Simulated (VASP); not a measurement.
YN:

```
Y N
1.0
     0.00000    2.37166    2.37166
     2.37166    0.00000    2.37166
     2.37166    2.37166    0.00000
Y N
1 1
Direct
  0.00000 0.00000 0.00000
  0.50000 0.50000 0.50000
```

- Program: VASP 6.6.1
- Task: relaxation of cell and atoms
- Functional: pbe exchange, lyp correlation
- Potentials or basis: VASP PAW PBE potentials, release 64 (Y_sv, N)
- Cutoff: 600 eV
- k mesh: 9 × 9 × 9
- Occupations: fermi-dirac, width 0.01 eV
- Spin: collinear spin
- Starting moments: [-0.04, 0.0] μB

At the start: pressure 26.1 GPa; volume 13.34 Å³/atom.

Q: How do energy, volume and symmetry change on relaxing?

A: Over 17 steps the energy falls by 136.5 meV/atom and the volume is 15.22 Å³/atom (+14.1 %); space group Fm-3m (No. 225, to 0.1 Å) before and after; moment 0.00 μB per cell.

Step by step:
| step | energy change (eV) | largest force (eV/Å) | pressure (GPa) | volume (Å³) |
| --- | --- | --- | --- | --- |
| 1 | 0.0000 | 0.0000 | 26.06 | 26.68 |
| 2 | 0.0770 | 0.0000 | -17.61 | 35.97 |
| 3 | -0.2728 | 0.0000 | -0.68 | 30.58 |
| 4 | -0.2731 | 0.0000 | -0.11 | 30.47 |
| 5 | -0.2730 | 0.0000 | 0.28 | 30.39 |
| 6 | -0.2730 | 0.0000 | 0.28 | 30.39 |
| 7 | -0.2730 | 0.0000 | 0.26 | 30.39 |
| 8 | -0.2730 | 0.0000 | 0.26 | 30.39 |
| 9 | -0.2730 | 0.0000 | 0.26 | 30.39 |
| 10 | -0.2730 | 0.0000 | 0.25 | 30.39 |
| 11 | -0.2730 | 0.0000 | 0.25 | 30.39 |
| 12 | -0.2730 | 0.0000 | 0.25 | 30.39 |
| 13 | -0.2730 | 0.0000 | 0.24 | 30.40 |
| 14 | -0.2731 | 0.0000 | 0.23 | 30.40 |
| 15 | -0.2731 | 0.0000 | 0.20 | 30.40 |
| 16 | -0.2731 | 0.0000 | 0.15 | 30.41 |
| 17 | -0.2731 | 0.0000 | 0.04 | 30.44 |

Final structure:
```
Y N
1.0
     0.00000    2.47809    2.47809
     2.47809    0.00000    2.47809
     2.47809    2.47809    0.00000
Y N
1 1
Cartesian
  2.4781 2.4781 0.0000
  2.4781 2.4781 2.4781
```

Caveat: the PAW data sets were made with another functional, which shifts forces and pressure a little.

Run time: the VASP run behind this (2 atoms in its input) took 3 min on one MPI rank of Intel Xeon 6975P-C (Granite Rapids). The command was `mpirun -np 1 vasp_std > vasp.out`. The host was shared, so the time is rough.
